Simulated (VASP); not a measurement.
# Tb3Si2F (P6/mmm) in VASP: a series of runs, part 2 of 2

VASP 6.6.1. The steps go on from the part before.

### Step 4. Relaxation of cell and atoms, PBE

INCAR

```
SYSTEM = Tb3Si2F
ALGO = Normal
EDIFF = 1E-7
EDIFFG = -0.04
ENCUT = 600
GGA = PE
GGA_COMPAT = .False.
IBRION = 2
ISIF = 3
ISMEAR = 0
LASPH = .True.
LCHARG = .False.
LMAXMIX = 6
LREAL = .False.
LWAVE = .False.
NELM = 200
NELMIN = 4
NSW = 90
PREC = Accurate
SIGMA = 0.1
```

KPOINTS

```
k-points
0
Gamma
  6 6 2
  0 0 0
```

POSCAR

```
Tb3Si2F
1.0
    4.3137829300      0.0000000000      0.0000000000
   -2.1568914700      3.7358456000      0.0000000000
    0.0000000000      0.0000000000      8.5103934500
Tb Si F
3 2 1
Direct
    0.0000000000      0.0000000000      0.1798096300
    0.0000000000      0.0000000000      0.8201903700
    0.0000000000      0.0000000000      0.5000000000
    0.3333333300      0.6666666700      0.5000000000
    0.6666666700      0.3333333300      0.5000000000
    0.0000000000      0.0000000000      0.0000000000
```

Command:

```sh
$ cat potpaw_PBE.64/Tb_3/POTCAR potpaw_PBE.64/Si/POTCAR potpaw_PBE.64/F/POTCAR > POTCAR
$ mpirun -np 1 vasp_std > vasp.out
```

Wall time 27 min (1 thread of Intel Xeon 6975P-C (Granite Rapids), shared host); peak memory 0.39 GiB.

It converged, with:

```yaml
Free_energy: -26.2793 eV
Relaxed_volume: 34.98 Å³/atom
Relaxed_cell: a = 4.739 Å, b = 4.739 Å, c = 10.789 Å, α = 90.00°, β = 90.00°, γ = 120.00°
Space_group_after_relaxing_to_0.1_Å: P6/mmm (No. 191)
Pressure_after_relaxing: 0.0 GPa
Largest_force_after_relaxing: 0.021 eV/Å
Band_gap_on_the_k_mesh: zero (bands 21 and 22 overlap by 0.18 eV)
```

Forces on the atoms (eV/Å):
```
Tb   0.000  0.000 -0.021
Tb   0.000  0.000  0.021
Tb   0.000  0.000  0.000
Si   0.000  0.000  0.000
Si   0.000  0.000  0.000
F    0.000  0.000  0.000
```

Final structure:
```xyz
6
Lattice="4.7392 0.0000 0.0000 -2.3696 4.1043 0.0000 0.0000 0.0000 10.7889" Properties=species:S:1:pos:R:3 pbc="T T T"
Tb   -2.3696    4.1043    2.1577
Tb   -2.3696    4.1043    8.6312
Tb   -2.3696    4.1043    5.3944
Si    0.0000    2.7362    5.3944
Si    2.3696    1.3681    5.3944
F    -2.3696    4.1043    0.0000
```

Levels at points of the mesh, in eV from the Fermi level:
| k point | band 18 | band 19 | band 20 | band 21 | band 22 | band 23 | band 24 | band 25 |
| --- | --- | --- | --- | --- | --- | --- | --- | --- |
| (0.00, 0.00, 0.00) | -3.44 | -2.60 | -0.80 | -0.47 | 0.55 | 0.55 | 0.77 | 0.77 |
| (0.50, 0.00, 0.00) | -2.03 | -1.32 | -0.91 | -0.06 | 0.04 | 0.11 | 0.56 | 1.19 |
| (0.00, 0.00, 0.50) | -3.50 | -2.18 | -1.40 | -0.01 | 0.66 | 0.66 | 0.74 | 0.74 |
| (0.50, 0.00, 0.50) | -1.99 | -1.45 | -0.62 | 0.11 | 0.17 | 0.29 | 0.45 | 0.62 |

Caveat: the k points lie up to 0.29 Å⁻¹ apart in the final cell; the volume moved by over 15 % at a fixed basis, so the end points are rough; spin-orbit coupling is left out, which moves the levels of the heavy elements; the 4f electrons are frozen in the core, so they carry no moment and show no levels; the run has no spin polarisation. Spin polarisation is off, so any magnetic state and its effect on volume and gap are missing.

### Step 5. Single point, PBE

This run uses another cell than the first one, of 34.92 Å³/atom.

INCAR

```
PREC = Accurate
ENCUT = 600
EDIFF = 1E-6
ISMEAR = 0
SIGMA = 0.1
LREAL = False
LASPH = True
NELM = 200
ALGO = Normal
ISIF = 2
LWAVE = False
LCHARG = False
GGA = PE
NBANDS = 30
GGA_COMPAT = False
LMAXMIX = 6
```

KPOINTS

```
Automatic mesh
0
Gamma
  12 12 4
```

POSCAR

```
Tb3Si2F
1.0
    4.7271625943      0.0000000000      0.0000000000
   -2.3635812971      4.0938428945      0.0000000000
    0.0000000000      0.0000000000     10.8261167418
Tb Si F
3 2 1
Direct
    0.0000000000      0.0000000000      0.1987965577
    0.0000000000      0.0000000000      0.8012034423
    0.0000000000      0.0000000000      0.5000000000
    0.3333333333      0.6666666667      0.5000000000
    0.6666666667      0.3333333333      0.5000000000
    0.0000000000      0.0000000000      0.0000000000
```

Command:

```sh
$ cat potpaw_PBE.64/Tb_3/POTCAR potpaw_PBE.64/Si/POTCAR potpaw_PBE.64/F/POTCAR > POTCAR
$ mpirun -np 1 vasp_std > vasp.out
```

Wall time 5.2 min (1 thread of Intel Xeon 6975P-C (Granite Rapids), shared host); peak memory 0.65 GiB.

It converged, with:

| Item | Value |
| --- | --- |
| Free energy | -26.3253 eV |
| Pressure | 0.3 GPa |
| Largest force | 0.144 eV/Å |
| Band gap on the k mesh | zero (bands 21 and 22 overlap by 0.41 eV) |

Forces in eV/Å, atoms in the order of the input:
```
Tb   0.000  0.000  0.144
Tb   0.000  0.000 -0.144
Tb   0.000  0.000  0.000
Si   0.000  0.000  0.000
Si   0.000  0.000  0.000
F    0.000  0.000  0.000
```

Stress tensor (GPa, compression positive):
```
0.12 0.00 0.00
0.00 0.12 0.00
0.00 0.00 0.55
```

Levels at points of the mesh, in eV from the Fermi level:
| k point | band 17 | band 18 | band 19 | band 20 | band 21 | band 22 | band 23 | band 24 | band 25 | band 26 |
| --- | --- | --- | --- | --- | --- | --- | --- | --- | --- | --- |
| (0.00, 0.00, 0.00) | -3.48 | -3.43 | -2.62 | -0.84 | -0.47 | 0.60 | 0.60 | 0.75 | 0.75 | 0.78 |
| (0.50, 0.00, 0.00) | -2.61 | -2.02 | -1.30 | -0.92 | -0.05 | 0.08 | 0.10 | 0.55 | 0.72 | 0.93 |
| (0.00, 0.00, 0.50) | -3.56 | -3.48 | -2.19 | -1.45 | -0.01 | 0.67 | 0.67 | 0.79 | 0.79 | 0.87 |
| (0.50, 0.00, 0.50) | -2.61 | -1.99 | -1.44 | -0.63 | 0.10 | 0.21 | 0.30 | 0.42 | 0.61 | 0.72 |

Caveat: spin-orbit coupling is left out, which moves the levels of the heavy elements; the 4f electrons are frozen in the core, so they carry no moment and show no levels; the run has no spin polarisation.

### Step 6. Summary

```csv
task,cell,k mesh,gap on the mesh (eV),pressure (GPa),largest force (eV/Å)
single point,"a = 4.314, b = 4.314, c = 8.510 Å, angles 90.0, 90.0, 120.0°, 6 atoms, atomic positions A",6 × 6 × 2,none,75.8,52.37
single point,"a = 4.711, b = 4.711, c = 10.815 Å, angles 90.0, 90.0, 120.0°, 6 atoms, atomic positions B",6 × 6 × 2,none,0.6,0.16
relaxation of cell and atoms,"relaxed from a = 4.314, b = 4.314, c = 8.510 Å, angles 90.0, 90.0, 120.0°, 6 atoms, atomic positions A",6 × 6 × 2,none,0.0,0.02
single point,"a = 4.727, b = 4.727, c = 10.826 Å, angles 90.0, 90.0, 120.0°, 6 atoms, atomic positions C",12 × 12 × 4,none,0.3,0.14
```

Alike in all rows: level PBE; potentials or basis VASP PAW PBE potentials, release 64 (Tb_3, Si, F), 4f in core; no spin polarisation; cutoff (eV) 600; smearing gaussian 0.1 eV.

Caveats: some runs use coarse meshes; spin-orbit coupling is left out, which moves the levels of the heavy elements; the 4f electrons are frozen in the core, so they carry no moment and show no levels; the run has no spin polarisation; forces of over 1 eV/Å act on the atoms, so gaps and moduli don't describe the material at rest (at least some runs); the volume moved by over 15 % at a fixed basis, so the end points are rough (at least some runs).

Total energies depend on the potentials used, so only differences within one code and one set of settings carry meaning.
